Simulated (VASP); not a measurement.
# RaTe (F-43m) in VASP: notebook

Runs on RaTe. Level: PBEsol. Tasks: single point.

Everything below comes from runs of VASP 6.6.1. Logs are shortened: lines on timing, memory, paths and dates and some standing lists are left out, and cuts for length are marked.

## Step 1: The cell of the first run

It takes space group F-43m (No. 216, cubic). The conventional cell has a = 8.188 Å, b = 8.188 Å, c = 8.188 Å, α = 90.00°, β = 90.00°, γ = 90.00°. Ra (site symmetry -43m) has 4 Te at 3.55 Å within 4.7 Å. Within 4.7 Å of Te (site symmetry -43m) lie 4 Ra at 3.55 Å.

## Step 2: Single point, PBEsol

Input file INCAR:

```
  ALGO = Fast
  EDIFF = 1E-6
  ENCUT = 520
  GGA = PS
  ISIF = 2
  ISMEAR = 0
  LASPH = True
  LCHARG = False
  LREAL = False
  LWAVE = False
  NBANDS = 15
  NELM = 100
  PREC = Accurate
  SIGMA = 0.05
```

Input file KPOINTS:

```
k-points
0
Gamma
  8 8 8
```

Input file POSCAR:

```
RaTe
1.0
    0.0000000000      4.0938541671      4.0938541671
    4.0938541671      0.0000000000      4.0938541671
    4.0938541671      4.0938541671      0.0000000000
Ra Te
1 1
Direct
    0.0000000000      0.0000000000      0.0000000000
    0.2500000000      0.2500000000      0.2500000000
```

Potentials or basis: VASP PAW PBE potentials, release 64 (Ra_sv, Te).

Started as:

```sh
$ cat potpaw_PBE.64/Ra_sv/POTCAR potpaw_PBE.64/Te/POTCAR > POTCAR
$ mpirun -np 1 vasp_std > vasp.out
```

OUTCAR:

```text
EDIFF = 1E-6
   ENCUT = 520
   GGA = PS
   ISIF = 2
   ISMEAR = 0
   LASPH = True
   LREAL = False
   NELM = 100
   PREC = Accurate

 ion  position               nearest neighbor table
   1  0.000  0.000  0.000-   2 3.55   2 3.55   2 3.55   2 3.55
   2  0.250  0.250  0.250-   1 3.55   1 3.55   1 3.55   1 3.55

  LATTYP: Found a face centered cubic cell.
 ALAT       =     8.1877083342

  Lattice vectors:

 A1 = (   0.0000000000,   4.0938541671,   4.0938541671)
 A2 = (   4.0938541671,   0.0000000000,   4.0938541671)
 A3 = (   4.0938541671,   4.0938541671,   0.0000000000)

Analysis of symmetry for initial positions (statically):
=====================================================================
 Subroutine PRICEL returns:
 Original cell was already a primitive cell.

 Routine SETGRP: Setting up the symmetry group for a
 face centered cubic supercell.

 Subroutine GETGRP returns: Found 24 space group operations
 (whereof 24 operations were pure point group operations)
 out of a pool of 48 trial point group operations.

The static configuration has the point symmetry T_d .

Analysis of symmetry for dynamics (positions and initial velocities):
=====================================================================
 Subroutine PRICEL returns:
 Original cell was already a primitive cell.

 Routine SETGRP: Setting up the symmetry group for a
 face centered cubic supercell.

 Subroutine GETGRP returns: Found 24 space group operations
 (whereof 24 operations were pure point group operations)
 out of a pool of 48 trial point group operations.

The dynamic configuration has the point symmetry T_d .

 Subroutine INISYM returns: Found 24 space group operations
 (whereof 24 operations are pure point group operations),
 and found     1 'primitive' translations

----------------------------------------------------------------------------------------

                                     Primitive cell

  volume of cell :     137.2231

  direct lattice vectors                    reciprocal lattice vectors
     0.000000000  4.093854167  4.093854167    -0.122134297  0.122134297  0.122134297
     4.093854167  0.000000000  4.093854167     0.122134297 -0.122134297  0.122134297
     4.093854167  4.093854167  0.000000000     0.122134297  0.122134297 -0.122134297

  length of vectors
     5.789584085  5.789584085  5.789584085     0.211542807  0.211542807  0.211542807

  position of ions in fractional coordinates (direct lattice)
[... 85 lines left out ...]
   ISIF   =      2    stress and relaxation
   ISYM   =      2    0-nonsym 1-usesym 2-fastsym
   POTIM  = 0.5000    time-step for ionic-motion
   TEBEG  =    0.0;   TEEND  =   0.0 temperature during run
   PSTRESS=    0.0 pullay stress
   NELECT =      16.0000    total number of electrons
   NUPDOWN=      -1.0000    fix difference up-down
   EMIN   =  10.00;   EMAX   =-10.00  energy-range for DOS
   EFERMI =   0.00;   METHOD = LEGACY
   ISMEAR =     0;   SIGMA  =   0.05  broadening in eV -4-tet -1-fermi 0-gaus
   EFERMI_NEDOS =   21; number of points for ismear=-14 and -15
   IALGO  =     68    algorithm
   IMIX   =      4    mixing-type and parameters
     AMIX     =   0.40;   BMIX     =  1.00
     AMIX_MAG =   1.60;   BMIX_MAG =  1.00
  volume/ion in A,a.u.               =      68.61       463.01
  Fermi-wavevector in a.u.,A,eV,Ry     =   0.799784  1.511372  8.703017  0.639654
  Thomas-Fermi vector in A             =   1.906954
   LORBIT       =      0    0 simple, 1 ext, 2 COOP (PROOUT), +10 PAW based schemes
   GGA     = PS    functional components
   LHFCALC =     F    Hartree Fock is set to
   AEXX    =    0.0000 exact exchange contribution
   IVDW    =     0    specifies the selected vdW correction
   LEPSILON=     F    determine dielectric tensor
   LRPA    =     F    only Hartree local field effects (RPA)
 non-spin polarized calculation
 RMM-DIIS sequential band-by-band and
 Gauss-broadening in eV      SIGMA  =   0.05
  energy-cutoff  :      520.00
  volume of cell :      137.22
 maximum number of plane-waves:      3716
 NGX is ok and might be reduce to    48
   NGX = 21   NGY = 21   NGZ = 21

 number of electron      15.9999999 magnetization

 Free energy of the ion-electron system (eV)
  ---------------------------------------------------
  ext. energy  EPLUGINS =         0.00000000
  ---------------------------------------------------
  free energy    TOTEN  =        -7.71022930 eV

  energy without entropy =       -7.71022930  energy(sigma->0) =       -7.71022930

 E-fermi :   0.5131     XC(G=0):  -6.6021

 val. band max:        0.1879377881   @ k =  -0.2500   0.5000   0.2500
 cond. band min:       2.1288059311   @ k =   0.0000   0.0000   0.0000
 fundamental gap:      1.9408681430
 Fermi energy:         0.5131052502

 k-point     1 :       0.0000    0.0000    0.0000
  band No.  band energies     occupation
      1     -28.8754      2.00000
      2     -10.5637      2.00000
      3     -10.5637      2.00000
      4     -10.5637      2.00000
      5      -8.5512      2.00000
      6      -0.2117      2.00000
      7      -0.2117      2.00000
      8      -0.2117      2.00000
      9       2.1288      0.00000
     10       4.4891      0.00000
     11       4.4891      0.00000
     12       5.9835      0.00000
     13       5.9835      0.00000
     14       5.9835      0.00000
[... 401 lines left out ...]
      2     -10.7952      2.00000
      3     -10.6061      2.00000
      4     -10.5871      2.00000
      5      -8.1769      2.00000
      6      -0.5132      2.00000
      7      -0.1380      2.00000
      8       0.0511      2.00000
      9       3.5200      0.00000
     10       4.1236      0.00000
     11       4.6309      0.00000
     12       5.0089      0.00000
     13       5.7538      0.00000
     14       6.0882      0.00000
     15       7.0228      0.00000

 [... further k-points ...]
[... 5 lines left out ...]
  --------------------------------------------------------------------------------------
  -------------------------------------------------------------------------------------
  Total       -1.3133091     -1.3133091     -1.3133091      0.0000000      0.0000000     -0.0000000
  in kB      -15.3338225    -15.3338225    -15.3338225      0.0000000      0.0000000     -0.0000000
  external PRESSURE =     -15.3338225 kB  Pullay stress =       0.0000000 kB

 VOLUME and BASIS-vectors are now :
 -----------------------------------------------------------------------------
  energy-cutoff  :      520.00
  volume of cell :      137.22
      direct lattice vectors                 reciprocal lattice vectors
     0.000000000  4.093854167  4.093854167    -0.122134297  0.122134297  0.122134297
     4.093854167  0.000000000  4.093854167     0.122134297 -0.122134297  0.122134297
     4.093854167  4.093854167  0.000000000     0.122134297  0.122134297 -0.122134297

 POSITION                                       TOTAL-FORCE (eV/Angst)
 -----------------------------------------------------------------------------------
      0.00000      0.00000      0.00000        -0.000000     -0.000000     -0.000000
      2.04693      2.04693      2.04693         0.000000      0.000000      0.000000
 -----------------------------------------------------------------------------------
    total drift:                                0.000000      0.000000      0.000000

  FREE ENERGIE OF THE ION-ELECTRON SYSTEM (eV)
  ---------------------------------------------------
  free  energy   TOTEN  =        -7.7102293041 eV

  energy  without entropy=       -7.7102293041  energy(sigma->0) =       -7.71022930
```

stdout:

```text
POSCAR found type information on POSCAR RaTe
 POSCAR found :  2 types and       2 ions
 scaLAPACK will be used
 -----------------------------------------------------------------------------
|                                                                             |
|                                                                             |
|     You enforced a specific xc type in the INCAR file but a different       |
|     I HOPE YOU KNOW WHAT YOU ARE DOING!                                     |
|                                                                             |
 -----------------------------------------------------------------------------

 LDA part: xc-table for (Slater+PW92), standard interpolation
 POSCAR, INCAR and KPOINTS ok, starting setup
 FFT: planning ... GRIDC
 FFT: planning ... GRID_SOFT
 FFT: planning ... GRID
 WAVECAR not read
 entering main loop
```

Wall time 91 s (1 thread of Intel Xeon Platinum 8488C (Sapphire Rapids), shared host); peak memory 0.37 GiB.

Results:

| Property | Result |
| --- | --- |
| Free energy | -7.7102 eV |
| Pressure | -1.5 GPa |
| Band gap on the k mesh | 1.94 eV (least direct gap 2.34 eV) |

Caveat: the PAW data sets were made with another functional, which shifts forces and pressure a little; spin-orbit coupling is left out, which moves the levels of the heavy elements. A k mesh can miss the band edges.

## Step 3: Single point, PBEsol (64.47 Å³/atom)

This run uses another cell than the first one, of 64.47 Å³/atom.

Input file INCAR:

```
SYSTEM = RaTe
PREC = Accurate
ENCUT = 520
EDIFF = 1E-6
ISMEAR = 0
SIGMA = 0.05
LREAL = .FALSE.
LASPH = .TRUE.
NELM = 100
ALGO = Fast
ISIF = 2
LWAVE = .FALSE.
LCHARG = .TRUE.
GGA = PS
LELF = .TRUE.
LVHAR = .TRUE.
NBANDS = 15
```

Input file KPOINTS:

```
regular mesh
0
G
  8 8 8
  0 0 0
```

Input file POSCAR:

```
RaTe
1.0
    0.0000000000      4.0096893293      4.0096893293
    4.0096893293      0.0000000000      4.0096893293
    4.0096893293      4.0096893293      0.0000000000
Ra Te
1 1
Direct
    0.0000000000      0.0000000000      0.0000000000
    0.2500000000      0.2500000000      0.2500000000
```

Potentials or basis: VASP PAW PBE potentials, release 64 (Ra_sv, Te).

Started as:

```sh
$ cat potpaw_PBE.64/Ra_sv/POTCAR potpaw_PBE.64/Te/POTCAR > POTCAR
$ mpirun -np 1 vasp_std > vasp.out
```

Wall time 74 s (1 thread of Intel Xeon Platinum 8488C (Sapphire Rapids), shared host); peak memory 0.3 GiB.

The run converged. Its results:

```
Free energy            : -7.7681 eV
Pressure               : -0.7 GPa
Band gap on the k mesh : 2.00 eV (least direct gap 2.48 eV)
```

Levels at points of the mesh, in eV from the valence-band top:
```
           k point  band 4  band 5  band 6  band 7  band 8  band 9  band 10  band 11  band 12  band 13
(0.00, 0.00, 0.00)  -10.61   -8.83   -0.48   -0.48   -0.48    2.00     4.36     4.36     5.91     5.91
(0.50, 0.00, 0.00)  -10.63   -8.41   -0.78   -0.29   -0.29    3.92     3.99     4.48     4.48     5.40
(0.50, 0.50, 0.00)  -10.66   -8.27   -1.11   -0.01   -0.01    2.94     3.74     5.30     5.30     5.43
```

Caveat: the PAW data sets were made with another functional, which shifts forces and pressure a little; spin-orbit coupling is left out, which moves the levels of the heavy elements.
